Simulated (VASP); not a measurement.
**P: single point with r2SCAN**

Crystal: P.

```
P
1.0
     1.65383   -5.49841    0.00000
     1.65383    5.49841    0.00000
     0.00000    0.00000    4.54689
P
4
Direct
  0.09551 0.90449 0.91181
  0.59551 0.40449 0.58819
  0.90449 0.09551 0.08819
  0.40449 0.59551 0.41181
```

```
Program                : VASP 6.6.1
Task                   : single point
Functional             : r2SCAN
Potentials or basis    : VASP PAW PBE potentials, release 64 (P)
Cutoff                 : 520 eV
k mesh                 : 10 × 10 × 7
Occupations            : methfessel-paxton, width 0.6 eV
Spin                   : no spin polarisation
Dipole correction      : no
Further INCAR settings : ALGO = Normal; EDIFF = 1e-07; NBANDS = 18
```

The pressure is -0.7 GPa, the largest force is 0.085 eV/Å and the band gap on the k mesh is 0.28 eV.

Forces in eV/Å, atoms in the order of the input:
```
P    0.000  0.024 -0.082
P    0.000  0.024  0.082
P    0.000 -0.024  0.082
P    0.000 -0.024 -0.082
```

Stress tensor (GPa, compression positive):
```
-1.27  0.00  0.00
 0.00 -0.17  0.00
 0.00  0.00 -0.74
```

Levels at points of the mesh, in eV from the valence-band top:
```csv
k point,band 7,band 8,band 9,band 10,band 11,band 12,band 13,band 14
"(0.00, 0.00, 0.00)",-4.29,-2.85,-2.71,-1.23,0.77,1.29,2.17,2.99
"(0.50, 0.00, 0.00)",-3.53,-3.53,-2.69,-2.69,0.91,0.91,1.70,1.70
"(0.50, 0.50, 0.00)",-4.38,-2.55,-1.66,0.00,0.28,1.05,2.38,2.88
```

It took 16 min on 1 thread of Intel(R) Xeon(R) 6975P-C (Granite Rapids) (shared host), peak memory 0.36 GiB.

Caveat: so wide a smearing shifts energies and pressures; the PAW data sets were made with another functional, which shifts forces and pressure a little. A k mesh can miss the band edges.
